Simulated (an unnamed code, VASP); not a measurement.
**AlGaN2: VASP beside the unnamed code**

```
Al Ga N
1.0
     3.13853    0.00000    0.00000
     0.00000    3.13853    0.00000
     0.00000    0.00000    4.15702
Al Ga N
1 1 2
Direct
  0.50000 0.50000 0.50000
  0.00000 0.00000 0.00000
  0.50000 0.00000 0.73790
  0.00000 0.50000 0.26210
```

Change from the starting cell: strain along c alone, the other axes held, atoms relaxed: -6.0 %.

Alike in both runs: functional r2SCAN; k mesh 8 × 8 × 6; occupations gaussian, width 0.02 eV; no spin polarisation.

The unnamed code relaxed the structure, and its values are those at the end. VASP's run is a single point on that final structure, the one shown.

|  | VASP | unnamed code |
| --- | --- | --- |
| version | VASP 6.6.1 | unnamed code |
| potentials or method | VASP PAW PBE potentials, release 64 (Al, Ga_d, N_h) | scalar-relativistic, plane waves, PAW |
| plane-wave cutoff (eV) | 1460 | 500 |
| valence electrons in the cell | 26 | 26 |

|  | VASP | unnamed code | unnamed code less VASP |
| --- | --- | --- | --- |
| gap on the k mesh at the Fermi level (eV) | 3.91 | 3.91 | -0.006 |
| least direct gap on the mesh (eV) | 3.91 | 3.91 | -0.006 |
| pressure (GPa) | 14.2 | 13.8 | -0.39 |
| rms of the force components (eV/Å) | 0.038 | 0.000 | -0.0379 |

VASP's potentials were made for PBE, not for r2SCAN. With one functional, cell and mesh, what is left measures potentials, basis and numerics. The unnamed code's warnings: stress scf threshold loose.

Time and hardware:

|  | VASP | unnamed code |
| --- | --- | --- |
| wall time | not given | 32 s |
| run on | 1 core | 1 thread |
| processor | Intel Xeon Platinum 8488C (Sapphire Rapids) | Intel Xeon Platinum 8375C (Ice Lake) |
| launch command | `mpirun -np 1 vasp_std > vasp.out` | `dft run input.yaml --threads 1 --pin off --max-ram 2560MiB --backend cpu --events-out ev --progress --plain --runs-dir out` |

Each time is that of a single run on a host shared with other jobs, which can slow it. The unnamed code's time covers its whole relaxation, of 3 steps. The unnamed code was a development build.
